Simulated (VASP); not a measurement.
# Si8O15 (a cell with a defect) (vacancy hop of O) in VASP: notebook, part 2 of 2

VASP 6.6.1. The steps go on from the part before.

## (4) Single point, PBE

INCAR

```
SYSTEM = Si8O15
PREC = Accurate ; ENCUT = 520
EDIFF = 1E-6 ; ISMEAR = -1
SIGMA = 0.01 ; LREAL = .False.
LASPH = .True. ; NELM = 120
ALGO = Normal ; ISIF = 2
LWAVE = .False. ; LCHARG = .True.
GGA = PE ; LELF = .True.
LVHAR = .True. ; NBANDS = 78
GGA_COMPAT = .False.
```

KPOINTS

```
Automatic mesh
0
Gamma
  1 1 1
  0 0 0
```

POSCAR

```
Si8O15
1.0
    0.0000000000      5.0813926900      7.0944098900
    5.0813926900      0.0000000000      7.0944098900
    5.0813926900      5.0813926900      0.0000000000
Si O
8 15
Direct
    0.2665821051      0.2287540898      0.5444729051
    0.7545694318      0.7412264363      1.0416247529
    0.1412949621      0.5990641490      0.1500100187
    0.6483388247      0.0693965584      0.6399617258
    0.3443300045      0.9031144113      0.3776260072
    0.8243275851      0.4235955173      0.8608082669
   -0.0225565904      0.0270447720      0.2251288108
    0.4636136378      0.5151674176      0.6995824308
    0.0631650454      0.3530361673      0.7263533494
    0.5540454853      0.8763474800      0.2144200198
    0.4722645593      0.3111130699      0.6847991354
    1.0260324707      0.8309552428      0.1765913714
    0.5268210068      0.0147974025      0.5821497702
    0.9633480885      0.5883719518      1.1387960778
    0.1930875091      0.9687868578      0.2399994680
    0.6717946054      0.4765009014      0.7299803478
   -0.1424613015      0.2276571119      0.0516269519
    0.2258147873      0.0955847421      0.4918646408
    0.7127425717      0.6132690552      0.9760719962
    0.3042574190      0.5695449262      0.9251144050
    0.8248155787      0.0749642619      0.4473027940
    0.2560951815      0.4169957554      0.3446970001
    0.7741382323      0.9025455489      0.8305883648
```

The run is started by

```sh
cat potpaw_PBE.64/Si/POTCAR potpaw_PBE.64/O/POTCAR > POTCAR
mpirun -np 1 vasp_gam > vasp.out
```

Run time: 93 s. Hardware: 1 thread of Intel Xeon Platinum 8488C (Sapphire Rapids), shared host; peak memory 0.53 GiB.

It converged, with:

```
Free energy            : -177.4106 eV
Pressure               : -4.1 GPa
Largest force          : 3.049 eV/Å
Band gap on the k mesh : 4.07 eV
```

Forces in eV/Å, atoms in the order of the input:
```
Si  -0.633  0.320  0.035
Si  -0.170 -0.154 -0.354
Si  -0.501 -0.319 -0.169
Si   0.755  0.083  0.800
Si  -0.038  0.849 -0.854
Si  -0.275  0.275 -0.145
Si  -0.421  0.324 -0.239
Si   0.149 -0.079  0.305
O   -0.238 -0.009 -0.089
O   -0.213  0.158 -0.267
O    0.864  0.422  1.752
O    0.090  0.277 -0.032
O    2.519 -1.705  0.205
O   -0.008  0.041  0.120
O   -0.145 -0.107  0.024
O   -0.419 -0.052 -0.261
O   -0.310 -0.043  0.120
O   -0.663 -0.346 -0.767
O   -0.293  0.044  0.277
O    0.095  0.088 -0.151
O    0.046  0.103 -0.071
O   -0.315  0.151 -0.083
O    0.123 -0.322 -0.156
```

Stress tensor (GPa, compression positive):
```
-3.28  1.31 -1.91
 1.31 -5.72 -0.28
-1.91 -0.28 -3.37
```

Levels at points of the mesh, in eV from the valence-band top:
| k point | band 58 | band 59 | band 60 | band 61 | band 62 | band 63 | band 64 | band 65 |
| --- | --- | --- | --- | --- | --- | --- | --- | --- |
| (0.00, 0.00, 0.00) | -1.20 | -1.04 | -0.92 | 0.00 | 4.07 | 4.67 | 5.89 | 6.34 |

Caveat: the k points lie up to 0.98 Å⁻¹ apart.

## (5) Single point, PBE

INCAR

```
SYSTEM = Si8O15
ALGO     = Normal         ! electronic algorithm
EDIFF    = 1E-6           ! SCF threshold, eV
ENCUT    = 520            ! plane-wave cutoff, eV
GGA      = PE             ! functional
GGA_COMPAT= .False.      
ISIF     = 2              ! what is computed and relaxed
ISMEAR   = -1             ! smearing method
LASPH    = .True.         ! aspherical terms in the spheres
LCHARG   = .True.         ! write CHGCAR
LELF     = .True.         ! ELF
LREAL    = .False.        ! projectors in reciprocal space
LVHAR    = .True.       
LWAVE    = .False.        ! write WAVECAR
NBANDS   = 78             ! bands
NELM     = 120            ! most SCF steps
PREC     = Accurate       ! precision mode
SIGMA    = 0.01           ! smearing width, eV
```

KPOINTS

```
k-points
0
Gamma
  1 1 1
  0 0 0
```

POSCAR

```
Si8O15
1.0
    0.0000000000      5.0813926900      7.0944098900
    5.0813926900      0.0000000000      7.0944098900
    5.0813926900      5.0813926900      0.0000000000
Si O
8 15
Direct
    0.2497865291      0.2372913327      0.5211426706
    0.7341843269      0.7528691650      1.0300518869
    0.1278300737      0.6122691144      0.1437131988
    0.6316068497      0.1024818315      0.6355432000
    0.2942101359      0.9334463056      0.3415496247
    0.8311293854      0.4122149007      0.8549009065
   -0.0007054505      0.0205479748      0.2344299573
    0.4537995510      0.5310388088      0.7073177568
    0.0520600233      0.3642057473      0.6995372715
    0.5152608273      0.8883142627      0.1873312017
    0.4869165368      0.3306406793      0.6902546375
    1.0442395261      0.8158676858      0.2095484389
    0.4762239556      0.0802378307      0.5920461686
    0.9355466452      0.6227168568      1.1342235225
    0.3515272148      0.7148508374      0.5040701116
    0.6695103302      0.4722018242      0.7314148559
   -0.1083224884      0.2040609657      0.0382968042
    0.2077673974      0.1033121757      0.4699438542
    0.7234828777      0.6024977389      0.9645630033
    0.2827447576      0.6022559820      0.9192292626
    0.8177375308      0.0894653374      0.4424797739
    0.2580821323      0.4067659767      0.3136989083
    0.7496799878      0.9183217465      0.8232929131
```

The run is started by

```sh
cat potpaw_PBE.64/Si/POTCAR potpaw_PBE.64/O/POTCAR > POTCAR
mpirun -np 1 vasp_gam > vasp.out
```

It took 91 s on 1 thread of Intel Xeon Platinum 8488C (Sapphire Rapids), shared host; peak memory 0.51 GiB.

It converged, with:

```yaml
Free_energy: -179.5093 eV
Pressure: -1.7 GPa
Largest_force: 1.536 eV/Å
Band_gap_on_the_k_mesh: 5.55 eV
```

Forces on the atoms (eV/Å):
```
Si  -0.105 -0.163  0.000
Si   0.025 -0.145  0.028
Si  -0.027 -0.096  0.000
Si   0.106 -0.064  0.132
Si  -0.010 -0.387 -0.111
Si  -0.051  0.081 -0.048
Si   0.020  0.171  0.111
Si   0.099 -0.036  0.040
O   -0.026 -0.146 -0.043
O   -0.087 -0.209 -0.137
O    0.104  0.117  0.160
O    0.084  0.164  0.036
O    0.235 -0.104  0.073
O    0.077 -0.092  0.037
O   -0.017  1.475 -0.427
O    0.011 -0.091  0.003
O   -0.155 -0.034  0.178
O   -0.069 -0.070 -0.049
O   -0.100  0.036 -0.013
O   -0.011 -0.141  0.107
O    0.026 -0.101  0.042
O   -0.107 -0.068 -0.042
O   -0.020 -0.096 -0.078
```

Stress tensor (GPa, compression positive):
```
 0.95  0.05 -0.32
 0.05 -4.83 -3.68
-0.32 -3.68 -1.21
```

Levels at points of the mesh, in eV from the valence-band top:
| k point | band 58 | band 59 | band 60 | band 61 | band 62 | band 63 | band 64 | band 65 |
| --- | --- | --- | --- | --- | --- | --- | --- | --- |
| (0.00, 0.00, 0.00) | -0.66 | -0.50 | -0.25 | 0.00 | 5.55 | 6.42 | 6.50 | 6.87 |

Caveat: the k points lie up to 0.98 Å⁻¹ apart.
